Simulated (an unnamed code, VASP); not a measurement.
## Two plane-wave programs on TlBr

The input INCAR:

```
ALGO = Normal ; EDIFF = 1E-6
ENCUT = 500 ; GGA = CA
GGA_COMPAT = False ; ISIF = 2
ISMEAR = 0 ; LASPH = True
LCHARG = False ; LREAL = False
LWAVE = False ; NBANDS = 17
NELM = 120 ; PREC = Accurate
SIGMA = 0.01
```

File KPOINTS:

```
k-points
0
Gamma
  6 6 6
```

The input POSCAR:

```
TlBr
1.0
    3.9451847160      0.0000000000      0.0000000000
    0.0000000000      3.9451847160      0.0000000000
    0.0000000000      0.0000000000      3.9451847160
Tl Br
1 1
Direct
    0.0000000000      0.0000000000      0.0000000000
    0.5000000000      0.5000000000      0.5000000000
```

Input for the unnamed code:

```yaml
crystal:
  lattice:
    - [3.945184716, 0.0, 0.0]
    - [0.0, 3.945184716, 0.0]
    - [0.0, 0.0, 3.945184716]
  atoms:
    - { symbol: Tl, position: [0.0, 0.0, 0.0] }
    - { symbol: Br, position: [0.5, 0.5, 0.5] }
kpoints:
  mp_grid: { grid: [6, 6, 6] }
  band_path:
    path:
      - [0.0, 0.0, 0.0]
      - [0.0, 0.5, 0.0]
      - [0.5, 0.5, 0.0]
      - [0.5, 0.5, 0.5]
      - [0.0, 0.0, 0.5]
    npoints: 1
hamiltonian:
  xc: lda
scf:
  occupations: { method: fixed }
  n_extra_bands: 4
output:
  forces: true
  stress: true
  eigenvalues: true
```

Alike in both runs: task single point; functional LDA; k mesh 6 × 6 × 6; no spin polarisation.

```csv
,VASP,unnamed code
version,VASP 6.6.1,unnamed code
potentials or method,"VASP PAW LDA potentials, release 64 (Tl_d, Br)","plane waves, PAW"
plane-wave cutoff (eV),500,420
occupations,"gaussian, width 0.01 eV",fixed
valence electrons in the cell,20,20
```

```tsv
	VASP	unnamed code	unnamed code less VASP
gap on the k mesh at the Fermi level (eV)	1.58	1.60	+0.021
pressure (GPa)	-2.2	-2.2	-0.03
```

LDA's correlation is that of Perdew and Zunger in VASP and of Perdew and Wang (1992) in the unnamed code.

Neither program's run includes spin-orbit coupling.

How long it took:

- unnamed code: 0.78 s of wall time on 2 threads of an AMD EPYC 7R13 (Zen 3), started by `dft run input.yaml --threads 2 --pin off --max-ram 29491MiB --backend cpu --events-out ev --progress --plain --runs-dir out`.

Each time is that of a single run on a shared host, so it is rough. A run may also have computed things that aren't shown. The unnamed code was a development build.
